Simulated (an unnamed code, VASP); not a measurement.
# Two plane-wave programs on PtAuC6N6

File INCAR:

```
SYSTEM = PtAuC6N6
PREC = Accurate ; ENCUT = 520
EDIFF = 1E-6 ; ISMEAR = 0
SIGMA = 0.1 ; LREAL = .FALSE.
LASPH = .TRUE. ; NELM = 60
ALGO = Normal ; ISIF = 2
LWAVE = .FALSE. ; LCHARG = .TRUE.
GGA = PE ; LELF = .TRUE.
LVHAR = .TRUE. ; NBANDS = 50
```

Contents of KPOINTS:

```
Automatic mesh
0
G
  4 4 4
  0 0 0
```

The input POSCAR:

```
PtAuC6N6
1.0
    0.0000000000      5.0945000000      5.0945000000
    5.0945000000      0.0000000000      5.0945000000
    5.0945000000      5.0945000000      0.0000000000
Pt C Au N
1 6 1 6
Direct
    0.5000000000      0.5000000000      0.5000000000
    0.8118559200      0.1881440800      0.1881440800
    0.1881440800      0.8118559200      0.1881440800
    0.1881440800      0.1881440800      0.8118559200
    0.1881440800      0.8118559200      0.8118559200
    0.8118559200      0.1881440800      0.8118559200
    0.8118559200      0.8118559200      0.1881440800
    0.0000000000      0.0000000000      0.0000000000
    0.6970262000      0.3029738000      0.3029738000
    0.3029738000      0.6970262000      0.3029738000
    0.3029738000      0.3029738000      0.6970262000
    0.3029738000      0.6970262000      0.6970262000
    0.6970262000      0.3029738000      0.6970262000
    0.6970262000      0.6970262000      0.3029738000
```

Input for the unnamed code:

```yaml
crystal:
  lattice:
    - [0.0, 5.0945, 5.0945]
    - [5.0945, 0.0, 5.0945]
    - [5.0945, 5.0945, 0.0]
  atoms:
    - { symbol: Pt, position: [0.5, 0.5, 0.5] }
    - { symbol: C, position: [0.81185592, 0.18814408, 0.18814408] }
    - { symbol: C, position: [0.18814408, 0.81185592, 0.18814408] }
    - { symbol: C, position: [0.18814408, 0.18814408, 0.81185592] }
    - { symbol: C, position: [0.18814408, 0.81185592, 0.81185592] }
    - { symbol: C, position: [0.81185592, 0.18814408, 0.81185592] }
    - { symbol: C, position: [0.81185592, 0.81185592, 0.18814408] }
    - { symbol: Au, position: [0.0, 0.0, 0.0] }
    - { symbol: "N", position: [0.6970262, 0.3029738, 0.3029738] }
    - { symbol: "N", position: [0.3029738, 0.6970262, 0.3029738] }
    - { symbol: "N", position: [0.3029738, 0.3029738, 0.6970262] }
    - { symbol: "N", position: [0.3029738, 0.6970262, 0.6970262] }
    - { symbol: "N", position: [0.6970262, 0.3029738, 0.6970262] }
    - { symbol: "N", position: [0.6970262, 0.6970262, 0.3029738] }
basis:
  ecutwfc: 420
kpoints:
  mp_grid: { grid: [4, 4, 4] }
hamiltonian:
  xc: pbe
scf:
  occupations: { method: gaussian, width: 0.1 }
  lower_state_search: "off"
output:
  forces: true
  stress: true
  eigenvalues: true
```

Alike in both runs: task single point; functional PBE; k mesh 4 × 4 × 4; occupations gaussian, width 0.1 eV; no spin polarisation.

|  | VASP | unnamed code |
| --- | --- | --- |
| version | VASP 6.6.1 | unnamed code |
| potentials or method | VASP PAW PBE potentials, release 64 (Pt, C, Au, N) | scalar-relativistic, plane waves, PAW |
| plane-wave cutoff (eV) | 520 | 420 |
| valence electrons in the cell | 75 | 91 |

|  | VASP | unnamed code | unnamed code less VASP |
| --- | --- | --- | --- |
| gap on the k mesh at the Fermi level (eV) | none | none | - |
| pressure (GPa) | 19.3 | 19.0 | -0.23 |
| rms of the force components (eV/Å) | 1.931 | 2.114 | +0.1829 |

Atom by atom the forces differ by 0.199 eV/Å (rms over components). A gap of «none» marks a metal or a gap that the smearing closes. VASP's potentials hold 75 valence electrons a cell and the unnamed code's 91, so a difference there can come from the potentials and not from the codes.

Spin-orbit coupling is off throughout. Noted on VASP's run: the standard files for N, O and F lose accuracy on very short bonds.

Run times:

|  | unnamed code | VASP |
| --- | --- | --- |
| wall time | 2.7 s | not given |
| run on | 1 thread | 1 core |
| processor | AMD EPYC 9R45 (Zen 5) | AMD EPYC 9R45 (Zen 5) |
| launch command | `dft run input.yaml --threads 1 --pin off --max-ram 2560MiB --backend cpu --events-out ev --progress --plain --runs-dir out` | `mpirun -np 1 vasp_std > vasp.out` |

Each run was timed once on a host shared with other jobs, which can slow it. A time includes anything else that the run computed. The unnamed code was a development build.
